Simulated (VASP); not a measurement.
# B3F (Fm-3m) in VASP: further runs

The runs below take B3F through relaxation of cell and atoms, single point, with PBE.

Everything below comes from runs of VASP 6.6.1. Logs are shortened: lines on timing, memory, paths and dates and some standing lists are left out, and cuts for length are marked.

### 1 The cell of the first run

Symmetry: Fm-3m, No. 225, cubic system. The conventional cell has a = 5.158 Å, b = 5.158 Å, c = 5.158 Å, α = 90.00°, β = 90.00°, γ = 90.00°. Within 3.0 Å of B (site symmetry m-3m) lie 8 B at 2.23 Å and 6 F at 2.58 Å. Within 3.0 Å of B (site symmetry -43m) lie 10 B at 2.23 to 2.58 Å and 4 F at 2.23 Å. F (site symmetry m-3m) has 14 B at 2.23 to 2.58 Å within 3.0 Å.

### 2 Relaxation of cell and atoms, PBE

Input file INCAR:

```
SYSTEM = B3F
PREC = Accurate
ENCUT = 600
EDIFF = 1E-7
ISMEAR = 0
SIGMA = 0.1
LREAL = .False.
LASPH = .True.
NELM = 120
ALGO = Normal
ISIF = 3
LWAVE = .False.
LCHARG = .False.
GGA = PE
IBRION = 2
NSW = 90
EDIFFG = -0.04
GGA_COMPAT = .False.
NELMIN = 4
```

Input file KPOINTS:

```
Automatic mesh
0
Gamma
  6 6 6
  0 0 0
```

Input file POSCAR:

```
B3F
1.0
    0.0000000000      2.5791180512      2.5791180512
    2.5791180512      0.0000000000      2.5791180512
    2.5791180512      2.5791180512      0.0000000000
B F
3 1
Direct
    0.5000000000      0.5000000000      0.5000000000
    0.2500000000      0.2500000000      0.2500000000
    0.7500000000      0.7500000000      0.7500000000
    0.0000000000      0.0000000000      0.0000000000
```

Potentials or basis: VASP PAW PBE potentials, release 64 (B, F).

Started as:

```sh
$ cat potpaw_PBE.64/B/POTCAR potpaw_PBE.64/F/POTCAR > POTCAR
$ mpirun -np 1 vasp_std > vasp.out
```

OUTCAR:

```text
SYSTEM = B3F
   PREC = Accurate
   ENCUT = 600
   EDIFF = 1E-7
   ISMEAR = 0
   LREAL = .False.
   LASPH = .True.
   NELM = 120
   ISIF = 3
   GGA = PE
   IBRION = 2
   NSW = 90
   EDIFFG = -0.04
   NELMIN = 4

 ion  position               nearest neighbor table
   1  0.500  0.500  0.500-
   2  0.250  0.250  0.250-
   3  0.750  0.750  0.750-
   4  0.000  0.000  0.000-

  LATTYP: Found a face centered cubic cell.
 ALAT       =     5.1582361024

  Lattice vectors:

 A1 = (   0.0000000000,   2.5791180512,   2.5791180512)
 A2 = (   2.5791180512,   0.0000000000,   2.5791180512)
 A3 = (   2.5791180512,   2.5791180512,   0.0000000000)

Analysis of symmetry for initial positions (statically):
=====================================================================
 Subroutine PRICEL returns:
 Original cell was already a primitive cell.

 Routine SETGRP: Setting up the symmetry group for a
 face centered cubic supercell.

 Subroutine GETGRP returns: Found 48 space group operations
 (whereof 48 operations were pure point group operations)
 out of a pool of 48 trial point group operations.

The static configuration has the point symmetry O_h .

Analysis of symmetry for dynamics (positions and initial velocities):
=====================================================================
 Subroutine PRICEL returns:
 Original cell was already a primitive cell.

 Routine SETGRP: Setting up the symmetry group for a
 face centered cubic supercell.

 Subroutine GETGRP returns: Found 48 space group operations
 (whereof 48 operations were pure point group operations)
 out of a pool of 48 trial point group operations.

The dynamic configuration has the point symmetry O_h .

 Subroutine INISYM returns: Found 48 space group operations
 (whereof 48 operations are pure point group operations),
 and found     1 'primitive' translations

----------------------------------------------------------------------------------------

                                     Primitive cell

  volume of cell :      34.3118

  direct lattice vectors                    reciprocal lattice vectors
     0.000000000  2.579118051  2.579118051    -0.193864720  0.193864720  0.193864720
     2.579118051  0.000000000  2.579118051     0.193864720 -0.193864720  0.193864720
     2.579118051  2.579118051  0.000000000     0.193864720  0.193864720 -0.193864720

  length of vectors
     3.647423727  3.647423727  3.647423727     0.335783546  0.335783546  0.335783546

  position of ions in fractional coordinates (direct lattice)
     0.500000000  0.500000000  0.500000000
     0.250000000  0.250000000  0.250000000
     0.750000000  0.750000000  0.750000000
     0.000000000  0.000000000  0.000000000

  ion indices of the primitive-cell ions
   primitive index   ion index
                 1           1
                 2           2
                 3           3
                 4           4

----------------------------------------------------------------------------------------

 KPOINTS: Automatic mesh

Automatic generation of k-mesh.
 Grid dimensions read from file:
 generate k-points for:    6    6    6

 Generating k-lattice:

  Cartesian coordinates                     Fractional coordinates (reciprocal lattice)
    -0.032310787  0.032310787  0.032310787     0.166666667  0.000000000  0.000000000
[... 62 lines left out ...]
   NUPDOWN=      -1.0000    fix difference up-down
   EMIN   =  10.00;   EMAX   =-10.00  energy-range for DOS
   EFERMI =   0.00;   METHOD = LEGACY
   ISMEAR =     0;   SIGMA  =   0.10  broadening in eV -4-tet -1-fermi 0-gaus
   EFERMI_NEDOS =   21; number of points for ismear=-14 and -15
   IALGO  =     38    algorithm
   IMIX   =      4    mixing-type and parameters
     AMIX     =   0.40;   BMIX     =  1.00
     AMIX_MAG =   1.60;   BMIX_MAG =  1.00
  volume/ion in A,a.u.               =       8.58        57.89
  Fermi-wavevector in a.u.,A,eV,Ry     =   1.269503  2.399012 21.927652  1.611637
  Thomas-Fermi vector in A             =   2.402540
   LORBIT       =      0    0 simple, 1 ext, 2 COOP (PROOUT), +10 PAW based schemes
   GGA     = PE    functional components
   LHFCALC =     F    Hartree Fock is set to
   AEXX    =    0.0000 exact exchange contribution
   IVDW    =     0    specifies the selected vdW correction
   LEPSILON=     F    determine dielectric tensor
   LRPA    =     F    only Hartree local field effects (RPA)
 conjugate gradient relaxation of ions
 non-spin polarized calculation
 Gauss-broadening in eV      SIGMA  =   0.10
  energy-cutoff  :      600.00
  volume of cell :       34.31
 maximum number of plane-waves:      1167
 NGX is ok and might be reduce to    30
   NGX = 15   NGY = 15   NGZ = 15

--------------------------------------- Ionic step        1  -------------------------------------------

 number of electron      16.0000000 magnetization

 Free energy of the ion-electron system (eV)
  ---------------------------------------------------
  ext. energy  EPLUGINS =         0.00000000
  ---------------------------------------------------
  free energy    TOTEN  =       -15.68710017 eV

  energy without entropy =      -15.67140548  energy(sigma->0) =      -15.67925283

------------------------ aborting loop because EDIFF is reached ----------------------------------------

  FORCE on cell =-STRESS in cart. coord.  units (eV):
  Direction    XX          YY          ZZ          XY          YZ          ZX
  --------------------------------------------------------------------------------------
  -------------------------------------------------------------------------------------
  Total       -3.6282630     -3.6282630     -3.6282630      0.0000000      0.0000000     -0.0000000
  in kB     -169.4203943   -169.4203943   -169.4203943      0.0000000      0.0000000     -0.0000000
  external PRESSURE =    -169.4203943 kB  Pullay stress =       0.0000000 kB

 VOLUME and BASIS-vectors are now :
 -----------------------------------------------------------------------------
  energy-cutoff  :      600.00
  volume of cell :       34.31
      direct lattice vectors                 reciprocal lattice vectors
     0.000000000  2.579118051  2.579118051    -0.193864720  0.193864720  0.193864720
     2.579118051  0.000000000  2.579118051     0.193864720 -0.193864720  0.193864720
     2.579118051  2.579118051  0.000000000     0.193864720  0.193864720 -0.193864720

 POSITION                                       TOTAL-FORCE (eV/Angst)
 -----------------------------------------------------------------------------------
      2.57912      2.57912      2.57912        -0.000000     -0.000000     -0.000000
      1.28956      1.28956      1.28956        -0.000000     -0.000000     -0.000000
      3.86868      3.86868      3.86868         0.000000      0.000000      0.000000
      0.00000      0.00000      0.00000        -0.000000     -0.000000     -0.000000
 -----------------------------------------------------------------------------------
    total drift:                                0.000000     -0.000000     -0.000000

  FREE ENERGIE OF THE ION-ELECTRON SYSTEM (eV)
  ---------------------------------------------------
  free  energy   TOTEN  =       -15.6871001734 eV

  energy  without entropy=      -15.6714054845  energy(sigma->0) =      -15.67925283

--------------------------------------- Ionic step        2  -------------------------------------------

 number of electron      16.0000003 magnetization

 Free energy of the ion-electron system (eV)
  ---------------------------------------------------
  ext. energy  EPLUGINS =         0.00000000
  ---------------------------------------------------
  free energy    TOTEN  =       -15.95256832 eV

  energy without entropy =      -15.94051844  energy(sigma->0) =      -15.94654338

 E-fermi :   5.5376     XC(G=0): -12.0611

 val. band max:        5.5080489151   @ k =  -0.1667   0.1667   0.0000
 cond. band min:       5.5828675207   @ k =   0.0000   0.0000   0.0000
 fundamental gap:      0.0748186056
 Fermi energy:         5.5376134811

 k-point     1 :       0.0000    0.0000    0.0000
  band No.  band energies     occupation
      1     -18.3548      2.00000
      2      -5.0467      2.00000
      3       0.3388      2.00000
      4       0.3388      2.00000
      5       0.3388      2.00000
      6       5.5829      0.52218
      7       5.5829      0.52218
      8       5.5829      0.52218
      9       7.0071      0.00000
     10       7.0071      0.00000
     11       7.0071      0.00000
     12       7.9952      0.00000
[... 211 lines left out ...]
 k-point    16 :      -0.3333    0.5000    0.1667
  band No.  band energies     occupation
      1     -17.9044      2.00000
      2      -4.1576      2.00000
      3      -3.0592      2.00000
      4      -2.8865      2.00000
      5       0.8195      2.00000
      6       3.8625      2.00000
      7       3.9213      2.00000
      8       4.7045      2.00000
      9       6.7394      0.00000
     10      10.0019      0.00000
     11      12.7027      0.00000
     12      12.9175      0.00000

------------------------ aborting loop because EDIFF is reached ----------------------------------------

  FORCE on cell =-STRESS in cart. coord.  units (eV):
  Direction    XX          YY          ZZ          XY          YZ          ZX
  --------------------------------------------------------------------------------------
  -------------------------------------------------------------------------------------
  Total       -0.1258352     -0.1258352     -0.1258352      0.0000000     -0.0000000      0.0000000
  in kB       -6.7199726     -6.7199726     -6.7199726      0.0000000     -0.0000000      0.0000000
  external PRESSURE =      -6.7199726 kB  Pullay stress =       0.0000000 kB

 VOLUME and BASIS-vectors are now :
 -----------------------------------------------------------------------------
  energy-cutoff  :      600.00
  volume of cell :       30.00
      direct lattice vectors                 reciprocal lattice vectors
     0.000000000  2.466257755  2.466257755    -0.202736311  0.202736311  0.202736311
     2.466257755  0.000000000  2.466257755     0.202736311 -0.202736311  0.202736311
     2.466257755  2.466257755  0.000000000     0.202736311  0.202736311 -0.202736311

 POSITION                                       TOTAL-FORCE (eV/Angst)
 -----------------------------------------------------------------------------------
      2.46626      2.46626      2.46626        -0.000000     -0.000000     -0.000000
      1.23313      1.23313      1.23313        -0.000000     -0.000000      0.000000
      3.69939      3.69939      3.69939         0.000000      0.000000     -0.000000
      4.93252      2.46626      2.46626        -0.000000     -0.000000     -0.000000
 -----------------------------------------------------------------------------------
    total drift:                                0.000000     -0.000000      0.000000

  FREE ENERGIE OF THE ION-ELECTRON SYSTEM (eV)
  ---------------------------------------------------
  free  energy   TOTEN  =       -15.9525683202 eV

  energy  without entropy=      -15.9405184435  energy(sigma->0) =      -15.94654338

 reached required accuracy - stopping structural energy minimisation
```

Run time: 45 s. Hardware: 1 thread of Intel Xeon 8481C, shared host; peak memory 0.16 GiB.

What came out:

| Item | Value |
| --- | --- |
| Free energy | -15.9526 eV |
| Relaxed volume | 7.50 Å³/atom |
| Relaxed cell | a = 3.488 Å, b = 3.488 Å, c = 3.488 Å, α = 60.00°, β = 60.00°, γ = 60.00° |
| Space group after relaxing (to 0.1 Å) | Fm-3m (No. 225) |
| Energy gained by relaxing | 66.4 meV/atom |
| Ionic steps | 2 |
| Pressure after relaxing | -0.7 GPa |
| Band gap on the k mesh | zero (bands 8 and 9 overlap by 0.66 eV) |

The path:
| step | energy change (eV) | largest force (eV/Å) | pressure (GPa) | volume (Å³) |
| --- | --- | --- | --- | --- |
| 1 | 0.0000 | 0.0000 | -16.94 | 34.31 |
| 2 | -0.2655 | 0.0000 | -0.67 | 30.00 |

Final structure:
```yaml
crystal:
  lattice:
    - [0.00000, 2.46626, 2.46626]
    - [2.46626, 0.00000, 2.46626]
    - [2.46626, 2.46626, 0.00000]
  atoms:
    - { symbol: B, position: [0.50000, 0.50000, 0.50000] }
    - { symbol: B, position: [0.25000, 0.25000, 0.25000] }
    - { symbol: B, position: [0.75000, 0.75000, 0.75000] }
    - { symbol: F, position: [0.00000, 0.00000, 0.00000] }
```

Levels at points of the mesh, in eV from the Fermi level:
```
           k point  band 6  band 7  band 8  band 9  band 10  band 11
(0.00, 0.00, 0.00)    0.05    0.05    0.05    1.47     1.47     1.47
(0.50, 0.00, 0.00)   -1.78   -1.43   -1.43    2.03     4.07     4.07
(0.50, 0.50, 0.00)   -2.70   -0.63    0.21    0.21     5.66     7.03
```

[end of part 1 of 2]

The gap in the log of VASP goes by the Fermi energy; the results here count the filled bands.